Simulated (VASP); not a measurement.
# Ti9O in VASP: further runs

Runs on Ti9O. Level: PBE. Tasks: relaxation of the atoms.

Everything below comes from runs of VASP 6.6.1. Logs are shortened: lines on timing, memory, paths and dates and some standing lists are left out, and cuts for length are marked.

**1. The cell of the first run**

The cell holds a slab with vacuum, 10 atoms: a = 2.832 Å, b = 7.932 Å, c = 19.927 Å, α = 90.00°, β = 90.00°, γ = 90.00°.

**2. Relaxation of the atoms, PBE**

INCAR

```
PREC = Accurate
ENCUT = 520
EDIFF = 1E-6
ISMEAR = 0
SIGMA = 0.1
LREAL = F
LASPH = T
NELM = 100
ALGO = Normal
ISIF = 2
LWAVE = F
LCHARG = F
LDIPOL = T
IDIPOL = 3
DIPOL = 0.5 0.5 0.329
GGA = PE
IBRION = 2
NSW = 36
EDIFFG = -0.025
KPAR = 4
```

KPOINTS

```
Automatic mesh
0
Gamma
  9 4 1
```

POSCAR

```
Ti9O
1.0
    2.8319727881      0.0000000000      0.0000000000
    0.0000000000      7.9316622551      0.0000000000
    0.0000000000      0.0000000000     19.9268841162
Ti O
9 1
Selective dynamics
Direct
    0.0000000000      0.5000000000      0.2007338416  F F F
    0.5000000000      0.1666666667      0.2007338416  F F F
    0.5000000000      0.8333333333      0.2007338416  F F F
    0.0000000000      0.0000000000      0.3122110455  F F F
    0.5000000000      0.6684928875      0.3108725352  F F F
    0.5000000000      0.3315071125      0.3108725352  F F F
    0.0000000000      0.5000000000      0.4177589340  F F F
    0.5000000000      0.1666364294      0.4228902054  F F F
    0.5000000000      0.8333635706      0.4228902054  F F F
    0.5000000000      0.9999697627      0.4901360423  F F T
```

Potentials or basis: VASP PAW PBE potentials, release 64 (Ti_sv, O).

Run with:

```bash
$ cat potpaw_PBE.64/Ti_sv/POTCAR potpaw_PBE.64/O/POTCAR > POTCAR
$ mpirun -np 4 vasp_std > vasp.out
```

OUTCAR:

```text
PREC = Accurate
   ENCUT = 520
   EDIFF = 1E-6
   ISMEAR = 0
   LREAL = F
   LASPH = T
   NELM = 100
   ISIF = 2
   GGA = PE
   IBRION = 2
   NSW = 36
   EDIFFG = -0.025

 ion  position               nearest neighbor table
   1  0.000  0.500  0.201-
   2  0.500  0.167  0.201-   6 2.55   3 2.64
   3  0.500  0.833  0.201-   5 2.55   2 2.64
   4  0.000  0.000  0.312-
   5  0.500  0.668  0.311-   3 2.55   9 2.59   6 2.67   7 2.89   7 2.89
   6  0.500  0.332  0.311-   2 2.55   8 2.59   5 2.67   7 2.89   7 2.89
   7  0.000  0.500  0.418-   5 2.89   6 2.89   5 2.89   6 2.89
   8  0.500  0.167  0.423-  10 1.88   6 2.59   9 2.64
   9  0.500  0.833  0.423-  10 1.88   5 2.59   8 2.64
  10  0.500  1.000  0.490-   9 1.88   8 1.88

  LATTYP: Found a simple orthorhombic cell.
 ALAT       =     2.8319727881
 B/A-ratio  =     2.8007551091
 C/A-ratio  =     7.0363967479

  Lattice vectors:

 A1 = (   2.8319727881,   0.0000000000,   0.0000000000)
 A2 = (   0.0000000000,   7.9316622551,   0.0000000000)
 A3 = (   0.0000000000,   0.0000000000,  19.9268841162)

Analysis of symmetry for initial positions (statically):
=====================================================================
 Subroutine PRICEL returns:
 Original cell was already a primitive cell.

 Routine SETGRP: Setting up the symmetry group for a
 simple orthorhombic supercell.

 Subroutine GETGRP returns: Found  2 space group operations
 (whereof  2 operations were pure point group operations)
 out of a pool of  8 trial point group operations.

The static configuration has the point symmetry C_1h.

Analysis of symmetry for dynamics (positions and initial velocities):
=====================================================================
 Subroutine PRICEL returns:
 Original cell was already a primitive cell.

 Routine SETGRP: Setting up the symmetry group for a
 simple orthorhombic supercell.

 Subroutine GETGRP returns: Found  2 space group operations
 (whereof  2 operations were pure point group operations)
 out of a pool of  8 trial point group operations.

The dynamic configuration has the point symmetry C_1h.

Analysis of constrained symmetry for selective dynamics:
=====================================================================
 Subroutine PRICEL returns:
 Original cell was already a primitive cell.

 Routine SETGRP: Setting up the symmetry group for a
 simple orthorhombic supercell.

 Subroutine GETGRP returns: Found  2 space group operations
 (whereof  2 operations were pure point group operations)
 out of a pool of  8 trial point group operations.

The constrained configuration has the point symmetry C_1h.

 Subroutine INISYM returns: Found  2 space group operations
 (whereof  2 operations are pure point group operations),
 and found     1 'primitive' translations

----------------------------------------------------------------------------------------

                                     Primitive cell

  volume of cell :     447.6027

  direct lattice vectors                    reciprocal lattice vectors
     2.831972788  0.000000000  0.000000000     0.353110738  0.000000000  0.000000000
     0.000000000  7.931662255  0.000000000     0.000000000  0.126076977  0.000000000
     0.000000000  0.000000000 19.926884116     0.000000000  0.000000000  0.050183460

  length of vectors
     2.831972788  7.931662255 19.926884116     0.353110738  0.126076977  0.050183460

  position of ions in fractional coordinates (direct lattice)
     0.000000000  0.500000000  0.200733842
     0.500000000  0.166666667  0.200733842
     0.500000000  0.833333333  0.200733842
     0.000000000  0.000000000  0.312211045
     0.500000000  0.668492888  0.310872535
     0.500000000  0.331507112  0.310872535
     0.000000000  0.500000000  0.417758934
     0.500000000  0.166636429  0.422890205
     0.500000000  0.833363571  0.422890205
     0.500000000  0.999969763  0.490136042

  ion indices of the primitive-cell ions
   primitive index   ion index
                 1           1
                 2           2
                 3           3
                 4           4
                 5           5
                 6           6
                 7           7
                 8           8
                 9           9
                10          10

----------------------------------------------------------------------------------------

 KPOINTS: Automatic mesh

Automatic generation of k-mesh.
 Grid dimensions read from file:
 generate k-points for:    9    4    1

 Generating k-lattice:

  Cartesian coordinates                     Fractional coordinates (reciprocal lattice)
     0.039234526  0.000000000  0.000000000     0.111111111  0.000000000  0.000000000
     0.000000000  0.031519244  0.000000000     0.000000000  0.250000000  0.000000000
     0.000000000  0.000000000  0.050183460     0.000000000  0.000000000  1.000000000

  Length of vectors
     0.039234526  0.031519244  0.050183460

  Shift w.r.t. Gamma in fractional coordinates (k-lattice)
     0.000000000  0.000000000  0.000000000

 Subroutine IBZKPT returns following result:
 ===========================================

 Found     15 irreducible k-points:

 Following reciprocal coordinates:
            Coordinates               Weight
  0.000000  0.000000  0.000000      1.000000
  0.111111  0.000000  0.000000      2.000000
  0.222222  0.000000  0.000000      2.000000
  0.333333  0.000000  0.000000      2.000000
  0.444444  0.000000  0.000000      2.000000
  0.000000  0.250000  0.000000      2.000000
  0.111111  0.250000  0.000000      4.000000
  0.222222  0.250000  0.000000      4.000000
  0.333333  0.250000  0.000000      4.000000
  0.444444  0.250000  0.000000      4.000000
  0.000000  0.500000  0.000000      1.000000
  0.111111  0.500000  0.000000      2.000000
  0.222222  0.500000  0.000000      2.000000
  0.333333  0.500000  0.000000      2.000000
  0.444444  0.500000  0.000000      2.000000
   k-points           NKPTS =     15   k-points in BZ     NKDIM =     15   number of bands    NBANDS=     68
   number of dos      NEDOS =    301   number of ions     NIONS =     10
   total plane-waves  NPLWV = 216000
   dimension x,y,z NGX =    24 NGY =   60 NGZ =  150
   dimension x,y,z NGXF=    48 NGYF=  120 NGZF=  300
   ions per type =               9   1
   NGX,Y,Z   is equivalent  to a cutoff of  14.09, 12.58, 12.51 a.u.
   NGXF,Y,Z  is equivalent  to a cutoff of  28.18, 25.15, 25.03 a.u.
 SYSTEM =  unknown system
   PREC   = accura    normal or accurate (medium, high low for compatibility)
   ISTART =      0    job   : 0-new  1-cont  2-samecut
   ICHARG =      2    charge: 1-file 2-atom 10-const
   ISPIN  =      1    spin polarized calculation?
   LNONCOLLINEAR =      F non collinear calculations
   LSORBIT =      F    spin-orbit coupling
   LASPH  =      T    aspherical Exc in radial PAW
   ENCUT  =  520.0 eV  38.22 Ry    6.18 a.u.   5.27 14.75 37.05*2*pi/ulx,y,z
   NELM   =    100;   NELMIN=  2; NELMDL= -5     # of ELM steps
   EDIFF  = 0.1E-05   stopping-criterion for ELM
   LREAL  =      F    real-space projection
   EDIFFG = -.3E-01   stopping-criterion for IOM
   NSW    =     36    number of steps for IOM
   IBRION =      2    ionic relax: 0-MD 1-quasi-New 2-CG
   NFREE  =      1    steps in history (QN), initial steepest desc. (CG)
   ISIF   =      2    stress and relaxation
   ISYM   =      2    0-nonsym 1-usesym 2-fastsym
   POTIM  = 0.5000    time-step for ionic-motion
   TEBEG  =    0.0;   TEEND  =   0.0 temperature during run
   PSTRESS=    0.0 pullay stress
   NELECT =     114.0000    total number of electrons
   NUPDOWN=      -1.0000    fix difference up-down
   EMIN   =  10.00;   EMAX   =-10.00  energy-range for DOS
   EFERMI =   0.00;   METHOD = LEGACY
   ISMEAR =     0;   SIGMA  =   0.10  broadening in eV -4-tet -1-fermi 0-gaus
   EFERMI_NEDOS =   21; number of points for ismear=-14 and -15
   IALGO  =     38    algorithm
   IMIX   =      4    mixing-type and parameters
     AMIX     =   0.40;   BMIX     =  1.00
     AMIX_MAG =   1.60;   BMIX_MAG =  1.00
  volume/ion in A,a.u.               =      44.76       302.06
  Fermi-wavevector in a.u.,A,eV,Ry     =   1.037717  1.961001 14.651520  1.076856
  Thomas-Fermi vector in A             =   2.172168
   LORBIT       =      0    0 simple, 1 ext, 2 COOP (PROOUT), +10 PAW based schemes
   GGA     = PE    functional components
   LHFCALC =     F    Hartree Fock is set to
   AEXX    =    0.0000 exact exchange contribution
   IVDW    =     0    specifies the selected vdW correction
   LEPSILON=     F    determine dielectric tensor
   LRPA    =     F    only Hartree local field effects (RPA)
 conjugate gradient relaxation of ions
 non-spin polarized calculation
 Gauss-broadening in eV      SIGMA  =   0.10
  energy-cutoff  :      520.00
  volume of cell :      447.60
 maximum number of plane-waves:     12087
 NGX is ok and might be reduce to    24

 dipolmoment           0.000000      0.000000     -0.790676 electrons x Angstroem

--------------------------------------- Ionic step        1  -------------------------------------------

 number of electron     113.9999964 magnetization

 Free energy of the ion-electron system (eV)
  ---------------------------------------------------
  ext. energy  EPLUGINS =         0.00000000
  ---------------------------------------------------
  free energy    TOTEN  =       -74.28874922 eV

  energy without entropy =      -74.21512270  energy(sigma->0) =      -74.25193596

------------------------ aborting loop because EDIFF is reached ----------------------------------------

  FORCE on cell =-STRESS in cart. coord.  units (eV):
  Direction    XX          YY          ZZ          XY          YZ          ZX
  --------------------------------------------------------------------------------------
  -------------------------------------------------------------------------------------
  Total       -2.0673896     -0.0244301     -0.6666548      0.0000000      0.0019890      0.0000000
  in kB       -7.4001451     -0.0874465     -2.3862662      0.0000000      0.0071194      0.0000000
  external PRESSURE =      -3.2912859 kB  Pullay stress =       0.0000000 kB
[... 75 lines left out ...]
--------------------------------------- Ionic step        3  -------------------------------------------

 number of electron     113.9999966 magnetization

 dipolmoment           0.000000      0.000000      0.077303 electrons x Angstroem

 Free energy of the ion-electron system (eV)
  ---------------------------------------------------
  ext. energy  EPLUGINS =         0.00000000
  ---------------------------------------------------
  free energy    TOTEN  =       -74.36537908 eV

  energy without entropy =      -74.29110478  energy(sigma->0) =      -74.32824193

 E-fermi :   0.0797     XC(G=0):  -5.0424

 val. band max:        0.0771405027   @ k =   0.1111   0.2500   0.0000
 cond. band min:       0.0802430136   @ k =   0.2222   0.5000   0.0000
 fundamental gap:      0.0031025110
 Fermi energy:         0.0796869936

 k-point     1 :       0.0000    0.0000    0.0000
  band No.  band energies     occupation
      1     -56.9467      2.00000
      2     -56.8597      2.00000
      3     -56.7510      2.00000
      4     -56.6852      2.00000
      5     -56.6526      2.00000
      6     -56.5919      2.00000
[... 1054 lines left out ...]
     67       1.4172      0.00000
     68       1.5112      0.00000

------------------------ aborting loop because EDIFF is reached ----------------------------------------

 vacuum level on the upper side and lower side of the slab       (xc-potential included)         0.297        -0.308

  FORCE on cell =-STRESS in cart. coord.  units (eV):
  Direction    XX          YY          ZZ          XY          YZ          ZX
  --------------------------------------------------------------------------------------
  -------------------------------------------------------------------------------------
  Total       -2.1431337      2.3176078      1.6983676      0.0000000      0.0032537      0.0000000
  in kB       -7.6712680      8.2957918      6.0792443      0.0000000      0.0116464      0.0000000
  external PRESSURE =       2.2345894 kB  Pullay stress =       0.0000000 kB
[... 25 lines left out ...]
  FREE ENERGIE OF THE ION-ELECTRON SYSTEM (eV)
  ---------------------------------------------------
  free  energy   TOTEN  =       -74.3653790800 eV

  energy  without entropy=      -74.2911047765  energy(sigma->0) =      -74.32824193

 reached required accuracy - stopping structural energy minimisation

 vacuum level on the upper side and lower side of the slab         5.090         4.469
```

It took 17 min on 4 MPI ranks of Intel Xeon Platinum 8488C (Sapphire Rapids), shared host; peak memory 0.71 GiB.

What came out:

* Free energy: -74.3654 eV
* Energy gained by relaxing: 7.7 meV/atom
* Ionic steps: 3
* Band gap on the k mesh: zero (bands 57 and 58 overlap by 0.21 eV)

The path:
```
step  energy change (eV)  largest force on free atoms (eV/Å)  pressure (GPa)
   1              0.0000                              1.7098           -0.33
   2             -0.0764                              0.0897            0.19
   3             -0.0766                              0.0001            0.22
```

Final structure:
```cif
data_structure
_symmetry_space_group_name_H-M 'P 1'
_symmetry_Int_Tables_number 1
_cell_length_a 2.8320
_cell_length_b 7.9317
_cell_length_c 19.9269
_cell_angle_alpha 90.000
_cell_angle_beta 90.000
_cell_angle_gamma 90.000
_cell_volume 447.60
loop_
_atom_site_label
_atom_site_type_symbol
_atom_site_fract_x
_atom_site_fract_y
_atom_site_fract_z
_atom_site_occupancy
Ti1 Ti 0.00000 0.50000 0.20073 1
Ti2 Ti 0.50000 0.16667 0.20073 1
Ti3 Ti 0.50000 0.83333 0.20073 1
Ti4 Ti 0.00000 0.00000 0.31221 1
Ti5 Ti 0.50000 0.66849 0.31087 1
Ti6 Ti 0.50000 0.33151 0.31087 1
Ti7 Ti 0.00000 0.50000 0.41776 1
Ti8 Ti 0.50000 0.16664 0.42289 1
Ti9 Ti 0.50000 0.83336 0.42289 1
O1 O 0.50000 0.99997 0.48579 1
```

**3. Relaxation of the atoms, PBE**

INCAR

```
ALGO = Normal ; DIPOL = 0.5 0.5 0.331
EDIFF = 1E-6 ; EDIFFG = -0.025
ENCUT = 520 ; GGA = PE
IBRION = 2 ; IDIPOL = 3
ISIF = 2 ; ISMEAR = 0
KPAR = 4 ; LASPH = True
LCHARG = False ; LDIPOL = True
LREAL = False ; LWAVE = False
NELM = 80 ; NSW = 36
PREC = Accurate ; SIGMA = 0.1
```

KPOINTS

```
k-points
0
Gamma
  9 4 1
```

Edit POSCAR of step 2 so:

```diff
@@ -18,2 +18,2 @@
     0.5000000000      0.8333635706      0.4228902054  F F F
-    0.5000000000      0.9999697627      0.4901360423  F F T
+    1.0000000000      0.4999697627      0.5061947496  F F T
```

Potentials or basis: VASP PAW PBE potentials, release 64 (Ti_sv, O).

Run with:

```bash
$ cat potpaw_PBE.64/Ti_sv/POTCAR potpaw_PBE.64/O/POTCAR > POTCAR
$ mpirun -np 4 vasp_std > vasp.out
```

Run time: 17 min. Hardware: 4 MPI ranks of Intel Xeon Platinum 8488C (Sapphire Rapids), shared host; peak memory 0.7 GiB.

Results (log left out):

```yaml
Free_energy: -72.9384 eV
Energy_gained_by_relaxing: 15.7 meV/atom
Ionic_steps: 3
Band_gap_on_the_k_mesh: zero (bands 57 and 58 overlap by 0.32 eV)
```

The path:
```tsv
step	energy change (eV)	largest force on free atoms (eV/Å)	pressure (GPa)
1	0.0000	2.9633	-0.77
2	-0.1121	2.0412	0.33
3	-0.1570	0.0158	-0.09
```

Final structure:
```cif
data_structure
_symmetry_space_group_name_H-M 'P 1'
_symmetry_Int_Tables_number 1
_cell_length_a 2.8320
_cell_length_b 7.9317
_cell_length_c 19.9269
_cell_angle_alpha 90.000
_cell_angle_beta 90.000
_cell_angle_gamma 90.000
_cell_volume 447.60
loop_
_atom_site_label
_atom_site_type_symbol
_atom_site_fract_x
_atom_site_fract_y
_atom_site_fract_z
_atom_site_occupancy
Ti1 Ti 0.00000 0.50000 0.20073 1
Ti2 Ti 0.50000 0.16667 0.20073 1
Ti3 Ti 0.50000 0.83333 0.20073 1
Ti4 Ti 0.00000 0.00000 0.31221 1
Ti5 Ti 0.50000 0.66849 0.31087 1
Ti6 Ti 0.50000 0.33151 0.31087 1
Ti7 Ti 0.00000 0.50000 0.41776 1
Ti8 Ti 0.50000 0.16664 0.42289 1
Ti9 Ti 0.50000 0.83336 0.42289 1
O1 O 0.00000 0.49997 0.50134 1
```

Levels at points of the mesh, in eV from the Fermi level:
| k point | band 54 | band 55 | band 56 | band 57 | band 58 | band 59 | band 60 | band 61 |
| --- | --- | --- | --- | --- | --- | --- | --- | --- |
| (0.00, 0.00, 0.00) | -0.31 | -0.25 | -0.17 | -0.13 | -0.04 | 0.13 | 0.17 | 0.29 |
| (0.00, 0.50, 0.00) | -0.35 | -0.32 | -0.18 | -0.15 | 0.27 | 0.31 | 0.35 | 0.51 |

The gap in the log of VASP goes by the Fermi energy; the results here count the filled bands.